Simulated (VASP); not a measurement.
The system is FeO.

```
CELL_PARAMETERS angstrom
0.00000 2.15540 2.15540
2.15540 0.00000 2.15540
2.15540 2.15540 0.00000
ATOMIC_POSITIONS crystal
Fe 0.00000 0.00000 0.00000
O 0.50000 0.50000 0.50000
```

Base run:

- Program: VASP 6.6.1
- Functional: PBE
- Potentials or basis: VASP PAW PBE potentials, release 64 (Fe, O)
- Cutoff: 600 eV
- k mesh: 9 × 9 × 9
- Occupations: methfessel-paxton, width 0.05 eV
- Spin: collinear spin, ferromagnetic start
- Starting moments: [2.18, -0.01] μB
- Fixed moment: 2.1 μB

Its results: pressure -18.4 GPa; site moments Fe +2.09; O -0.01 μB.

**Question.** The run is repeated on the same cell with these changes: fixed moment from 2.1 μB to 0.7 μB; moments at the start from [2.18, -0.01] to [0.73, -0.01]. What comes out?

**Answer.** Pressure -21.5 GPa; site moments Fe +0.68; O +0.03 μB.

Caveats: the cell stands under tension; the total moment is fixed, so each spin has its own Fermi level and the state may be an excited one; a cell with one magnetic atom can't hold antiferromagnetic order, which such compounds often take.

Of two timed runs behind this (PBE single point; inputs of 2 atoms), the shorter took 18 s of wall time and the longer 27 s, on one MPI rank of Intel Xeon (Emerald Rapids) or Intel Xeon 8481C. Launch command: `mpirun -np 1 vasp_std > vasp.out`. The hosts were shared with other jobs, which can slow a run.
